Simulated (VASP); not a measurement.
# WSeS in VASP: single point with HSE06

Aim: the single point of WSeS with HSE06.

All numbers are computed with VASP 6.6.1; they aren't measurements. Logs are shortened: lines on timing, memory, paths and dates and some standing lists are left out, and cuts for length are marked.

## 1. The cell of the first run

The cell holds a slab with vacuum, 3 atoms: a = 3.206 Å, b = 3.206 Å, c = 21.400 Å, α = 90.00°, β = 90.00°, γ = 120.00°.

## 2. Single point, HSE06

The input, POSCAR:

```
WSeS
1.0
    3.2057221579      0.0000000000      0.0000000000
   -1.6028610789      2.7762368262      0.0000000000
    0.0000000000      0.0000000000     21.4000000000
S W Se
1 1 1
Direct
    0.6666666667      0.3333333333      0.3470220609
    0.3333333333      0.6666666667      0.4189962060
    0.6666666667      0.3333333333      0.4988124144
```

The input, INCAR.step1:

```
SYSTEM = WSeS
  PREC = Accurate
  ENCUT = 400
  EDIFF = 1E-5
  ISMEAR = 0
  SIGMA = 0.04
  LREAL = .False.
  LASPH = .True.
  NELM = 120
  ALGO = Normal
  ISIF = 2
  LWAVE = .True.
  LDIPOL = .True.
  IDIPOL = 3
  DIPOL = 0.5 0.5 0.422
  NBANDS = 20
  GGA = PE
  GGA_COMPAT = .False.
  NELMDL = -8
```

The input, INCAR.step2:

```
SYSTEM = WSeS
  PREC = Accurate
  ENCUT = 400
  EDIFF = 1E-6
  ISMEAR = 0
  SIGMA = 0.04
  LREAL = .False.
  LASPH = .True.
  NELM = 120
  ALGO = Normal
  ISIF = 2
  LWAVE = .False.
  LCHARG = .True.
  LDIPOL = .True.
  IDIPOL = 3
  DIPOL = 0.5 0.5 0.422
  GGA = PE
  LHFCALC = .True.
  HFSCREEN = 0.2079
  PRECFOCK = Normal
  LELF = .True.
  LVHAR = .True.
  LVACPOTAV = .True.
  NBANDS = 20
  ISTART = 1
  GGA_COMPAT = .False.
```

The input, KPOINTS:

```
regular mesh
0
Gamma
  6 6 1
  0 0 0
```

Potentials or basis: VASP PAW PBE potentials, release 64 (S, W_sv, Se).

Run with:

```console
cat potpaw_PBE.64/S/POTCAR potpaw_PBE.64/W_sv/POTCAR potpaw_PBE.64/Se/POTCAR > POTCAR
cp INCAR.step1 INCAR
mpirun -np 1 vasp_std > vasp.out
cp INCAR.step2 INCAR
mpirun -np 1 vasp_std > vasp.out
```

OUTCAR:

```text
SYSTEM = WSeS
   PREC = Accurate
   ENCUT = 400
   EDIFF = 1E-6
   ISMEAR = 0
   LREAL = .False.
   LASPH = .True.
   NELM = 120
   ISIF = 2
   GGA = PE
   LHFCALC = .True.
   HFSCREEN = 0.2079
   PRECFOCK = Normal
   ISTART = 1

 ion  position               nearest neighbor table
   1  0.667  0.333  0.347-   2 2.41   2 2.41   2 2.41
   2  0.333  0.667  0.419-   1 2.41   1 2.41   1 2.41   3 2.52   3 2.52   3 2.52
   3  0.667  0.333  0.499-   2 2.52   2 2.52   2 2.52

  LATTYP: Found a hexagonal cell.
 ALAT       =     3.2057221579
 C/A-ratio  =     6.6755629296

  Lattice vectors:

 A1 = (   3.2057221579,   0.0000000000,   0.0000000000)
 A2 = (  -1.6028610789,   2.7762368262,   0.0000000000)
 A3 = (   0.0000000000,   0.0000000000,  21.4000000000)

Analysis of symmetry for initial positions (statically):
=====================================================================
 Subroutine PRICEL returns:
 Original cell was already a primitive cell.

 Routine SETGRP: Setting up the symmetry group for a
 hexagonal supercell.

 Subroutine GETGRP returns: Found  6 space group operations
 (whereof  6 operations were pure point group operations)
 out of a pool of 24 trial point group operations.

The static configuration has the point symmetry C_3v.

Analysis of symmetry for dynamics (positions and initial velocities):
=====================================================================
 Subroutine PRICEL returns:
 Original cell was already a primitive cell.

 Routine SETGRP: Setting up the symmetry group for a
 hexagonal supercell.

 Subroutine GETGRP returns: Found  6 space group operations
 (whereof  6 operations were pure point group operations)
 out of a pool of 24 trial point group operations.

The dynamic configuration has the point symmetry C_3v.

 Subroutine INISYM returns: Found  6 space group operations
 (whereof  6 operations are pure point group operations),
 and found     1 'primitive' translations

----------------------------------------------------------------------------------------

                                     Primitive cell

  volume of cell :     190.4567

  direct lattice vectors                    reciprocal lattice vectors
     3.205722158  0.000000000  0.000000000     0.311942193  0.180099909  0.000000000
    -1.602861079  2.776236826  0.000000000     0.000000000  0.360199818  0.000000000
     0.000000000  0.000000000 21.400000000     0.000000000  0.000000000  0.046728972

  length of vectors
     3.205722158  3.205722158 21.400000000     0.360199818  0.360199818  0.046728972

  position of ions in fractional coordinates (direct lattice)
     0.666666667  0.333333333  0.347022061
     0.333333333  0.666666667  0.418996206
     0.666666667  0.333333333  0.498812414

  ion indices of the primitive-cell ions
   primitive index   ion index
                 1           1
                 2           2
                 3           3

----------------------------------------------------------------------------------------

 KPOINTS: regular mesh

Automatic generation of k-mesh.
 Grid dimensions read from file:
 generate k-points for:    6    6    1

 Generating k-lattice:

  Cartesian coordinates                     Fractional coordinates (reciprocal lattice)
     0.051990365  0.030016652  0.000000000     0.166666667 -0.000000000  0.000000000
     0.000000000  0.060033303  0.000000000     0.000000000  0.166666667  0.000000000
     0.000000000  0.000000000  0.046728972     0.000000000  0.000000000  1.000000000

  Length of vectors
     0.060033303  0.060033303  0.046728972

  Shift w.r.t. Gamma in fractional coordinates (k-lattice)
     0.000000000  0.000000000  0.000000000

 Subroutine IBZKPT returns following result:
 ===========================================

 Found      7 irreducible k-points:

 Following reciprocal coordinates:
            Coordinates               Weight
  0.000000  0.000000  0.000000      1.000000
  0.166667  0.000000  0.000000      6.000000
  0.333333 -0.000000  0.000000      6.000000
  0.500000  0.000000  0.000000      3.000000
  0.166667  0.166667  0.000000      6.000000
  0.333333  0.166667  0.000000     12.000000
  0.333333  0.333333  0.000000      2.000000
   k-points           NKPTS =      7   k-points in BZ     NKDIM =     36   number of bands    NBANDS=     20
   number of dos      NEDOS =    301   number of ions     NIONS =      3
   total plane-waves  NPLWV =  80640
   dimension x,y,z NGX =    24 NGY =   24 NGZ =  140
   dimension x,y,z NGXF=    48 NGYF=   48 NGZF=  280
   ions per type =               1   1   1
   NGX,Y,Z   is equivalent  to a cutoff of  12.45, 12.45, 10.88 a.u.
   NGXF,Y,Z  is equivalent  to a cutoff of  24.89, 24.89, 21.75 a.u.
 SYSTEM =  WSeS
   PREC   = accura    normal or accurate (medium, high low for compatibility)
   ISTART =      1    job   : 0-new  1-cont  2-samecut
   ICHARG =      0    charge: 1-file 2-atom 10-const
   ISPIN  =      1    spin polarized calculation?
   LNONCOLLINEAR =      F non collinear calculations
   LSORBIT =      F    spin-orbit coupling
   LASPH  =      T    aspherical Exc in radial PAW
   ENCUT  =  400.0 eV  29.40 Ry    5.42 a.u.   5.23  5.23 34.90*2*pi/ulx,y,z
   NELM   =    120;   NELMIN=  2; NELMDL=  0     # of ELM steps
   EDIFF  = 0.1E-05   stopping-criterion for ELM
   LREAL  =      F    real-space projection
   EDIFFG = 0.1E-04   stopping-criterion for IOM
   NSW    =      0    number of steps for IOM
   IBRION =     -1    ionic relax: 0-MD 1-quasi-New 2-CG
   NFREE  =      0    steps in history (QN), initial steepest desc. (CG)
   ISIF   =      2    stress and relaxation
   ISYM   =      3    0-nonsym 1-usesym 2-fastsym
   POTIM  = 0.5000    time-step for ionic-motion
   TEBEG  =    0.0;   TEEND  =   0.0 temperature during run
   PSTRESS=    0.0 pullay stress
   NELECT =      26.0000    total number of electrons
   NUPDOWN=      -1.0000    fix difference up-down
   EMIN   =  10.00;   EMAX   =-10.00  energy-range for DOS
   EFERMI =   0.00;   METHOD = LEGACY
   ISMEAR =     0;   SIGMA  =   0.04  broadening in eV -4-tet -1-fermi 0-gaus
   EFERMI_NEDOS =   21; number of points for ismear=-14 and -15
   IALGO  =     38    algorithm
   IMIX   =      1    mixing-type and parameters
     AMIX     =   0.40;   BMIX     =  1.00
     AMIX_MAG =   1.60;   BMIX_MAG =  1.00
  volume/ion in A,a.u.               =      63.49       428.42
  Fermi-wavevector in a.u.,A,eV,Ry     =   0.842948  1.592940  9.667764  0.710561
  Thomas-Fermi vector in A             =   1.957736
   LORBIT       =      0    0 simple, 1 ext, 2 COOP (PROOUT), +10 PAW based schemes
   GGA     = PE    functional components
   LHFCALC =     T    Hartree Fock is set to
   PRECFOCK=normal    Normal, Fast or Accurate (Low or Medium for compatibility)
   ENCUT4O =  -1.0   cutoff for four orbital integrals eV
   NKREDX  =     1    reduce k-point grid by
   NKREDY  =     1    reduce k-point grid by
   NKREDZ  =     1    reduce k-point grid by
   AEXX    =    0.2500 exact exchange contribution
   HFSCREEN=    0.2079 screening length (either q_TF or 0.3 A-1)
   HFSCREENC=   0.2079 screening length for correlation (either q_TF or 0.3 A-1)
   ENCUTFOCK=  -1.0 apply spherical cutoff to Coloumb kernel
   IVDW    =     0    specifies the selected vdW correction
   LEPSILON=     F    determine dielectric tensor
   LRPA    =     F    only Hartree local field effects (RPA)
 non-spin polarized calculation
 Gauss-broadening in eV      SIGMA  =   0.04
  energy-cutoff  :      400.00
  volume of cell :      190.46
 maximum number of plane-waves:      3492
 NGX is ok and might be reduce to    24
  NGX = 16; NGY = 16; NGZ =108

 number of electron      26.0000006 magnetization

 dipolmoment           0.000000      0.000000     -0.034354 electrons x Angstroem

 Free energy of the ion-electron system (eV)
  ---------------------------------------------------
  ext. energy  EPLUGINS =         0.00000000
  ---------------------------------------------------
  free energy    TOTEN  =       -26.91519167 eV

  energy without entropy =      -26.91519167  energy(sigma->0) =      -26.91519167

 E-fermi :  -2.0192     XC(G=0):  -3.0510

 val. band max:       -2.2628607486   @ k =   0.3333   0.3333   0.0000
 cond. band min:       0.0835572770   @ k =   0.3333   0.3333   0.0000
 fundamental gap:      2.3464180255
 Fermi energy:        -2.0192169967

 k-point     1 :       0.0000    0.0000    0.0000
  band No.  band energies     occupation
      1     -80.2505      2.00000
      2     -43.0608      2.00000
      3     -42.8475      2.00000
      4     -42.8475      2.00000
      5     -18.7742      2.00000
      6     -17.1175      2.00000
[... 12 lines left out ...]
     19       3.6100      0.00000
     20       3.7330      0.00000

 k-point     2 :       0.1667    0.0000    0.0000
  band No.  band energies     occupation
      1     -80.2455      2.00000
      2     -43.0430      2.00000
      3     -42.9459      2.00000
      4     -42.8704      2.00000
      5     -18.2867      2.00000
      6     -16.9047      2.00000
[... 12 lines left out ...]
     19       4.1996      0.00000
     20       4.4155      0.00000

 k-point     3 :       0.3333   -0.0000    0.0000
  band No.  band energies     occupation
      1     -80.2355      2.00000
      2     -43.1383      2.00000
      3     -43.0070      2.00000
      4     -42.9161      2.00000
      5     -17.1167      2.00000
      6     -16.4153      2.00000
[... 12 lines left out ...]
     19       5.3362      0.00000
     20       5.6119      0.00000

 k-point     4 :       0.5000    0.0000    0.0000
  band No.  band energies     occupation
      1     -80.2305      2.00000
      2     -43.2325      2.00000
      3     -42.9887      2.00000
      4     -42.9387      2.00000
      5     -16.3502      2.00000
      6     -16.1246      2.00000
[... 12 lines left out ...]
     19       5.9850      0.00000
     20       6.1574      0.00000

 k-point     5 :       0.1667    0.1667    0.0000
  band No.  band energies     occupation
      1     -80.2380      2.00000
      2     -43.0725      2.00000
      3     -43.0161      2.00000
      4     -42.9232      2.00000
      5     -17.4469      2.00000
      6     -16.5448      2.00000
[... 12 lines left out ...]
     19       5.2192      0.00000
     20       5.4686      0.00000

 k-point     6 :       0.3333    0.1667    0.0000
  band No.  band energies     occupation
      1     -80.2305      2.00000
      2     -43.1836      2.00000
      3     -42.9891      2.00000
      4     -42.9886      2.00000
      5     -16.3848      2.00000
      6     -16.1105      2.00000
[... 12 lines left out ...]
     19       6.2255      0.00000
     20       6.8285      0.00000

 k-point     7 :       0.3333    0.3333    0.0000
  band No.  band energies     occupation
      1     -80.2280      2.00000
      2     -43.1255      2.00000
      3     -43.1061      2.00000
      4     -42.9801      2.00000
      5     -15.9893      2.00000
      6     -15.9182      2.00000
[... 12 lines left out ...]
     19       5.4504      0.00000
     20       7.6910      0.00000

------------------------ aborting loop because EDIFF is reached ----------------------------------------

  FORCE on cell =-STRESS in cart. coord.  units (eV):
  Direction    XX          YY          ZZ          XY          YZ          ZX
  --------------------------------------------------------------------------------------
  -------------------------------------------------------------------------------------
  Total        0.1463106      0.1463106     -0.7680749      0.0000000      0.0000000      0.0000000
  in kB        1.2308077      1.2308077     -6.4612717      0.0000000      0.0000000      0.0000000
  external PRESSURE =      -1.3332188 kB  Pullay stress =       0.0000000 kB

 VOLUME and BASIS-vectors are now :
 -----------------------------------------------------------------------------
  energy-cutoff  :      400.00
  volume of cell :      190.46
      direct lattice vectors                 reciprocal lattice vectors
     3.205722158  0.000000000  0.000000000     0.311942193  0.180099909  0.000000000
    -1.602861079  2.776236826  0.000000000     0.000000000  0.360199818  0.000000000
     0.000000000  0.000000000 21.400000000     0.000000000  0.000000000  0.046728972

 POSITION                                       TOTAL-FORCE (eV/Angst)
 -----------------------------------------------------------------------------------
      1.60286      0.92541      7.42627        -0.000000      0.000000      0.243467
     -0.00000      1.85082      8.96652         0.000000     -0.000000     -0.032405
      1.60286      0.92541     10.67459        -0.000000      0.000000     -0.211061
 -----------------------------------------------------------------------------------
    total drift:                               -0.000047      0.000024      0.000300

  FREE ENERGIE OF THE ION-ELECTRON SYSTEM (eV)
  ---------------------------------------------------
  free  energy   TOTEN  =       -26.9151916740 eV

  energy  without entropy=      -26.9151916740  energy(sigma->0) =      -26.91519167

 vacuum level on the upper side and lower side of the slab         3.157         3.857
```

It took 12 min on 1 thread of Oxide Virtual Turin-like, shared host; peak memory 0.36 GiB.

Results:

- Free energy: -26.9152 eV
- Largest force: 0.243 eV/Å
- Band gap on the k mesh: 2.35 eV

Forces on the atoms (eV/Å):
```
S    0.000  0.000  0.243
W    0.000  0.000 -0.032
Se   0.000  0.000 -0.211
```

Levels at points of the mesh, in eV from the valence-band top:
| k point | band 10 | band 11 | band 12 | band 13 | band 14 | band 15 | band 16 | band 17 |
| --- | --- | --- | --- | --- | --- | --- | --- | --- |
| (0.00, 0.00, 0.00) | -2.69 | -1.40 | -1.40 | -0.22 | 3.71 | 3.71 | 3.97 | 3.97 |
| (0.50, 0.00, 0.00) | -3.67 | -2.58 | -1.17 | -1.16 | 3.46 | 3.77 | 4.72 | 5.57 |

Caveat: the PAW data sets were made with another functional, which shifts forces and pressure a little; spin-orbit coupling is left out, which moves the levels of the heavy elements.
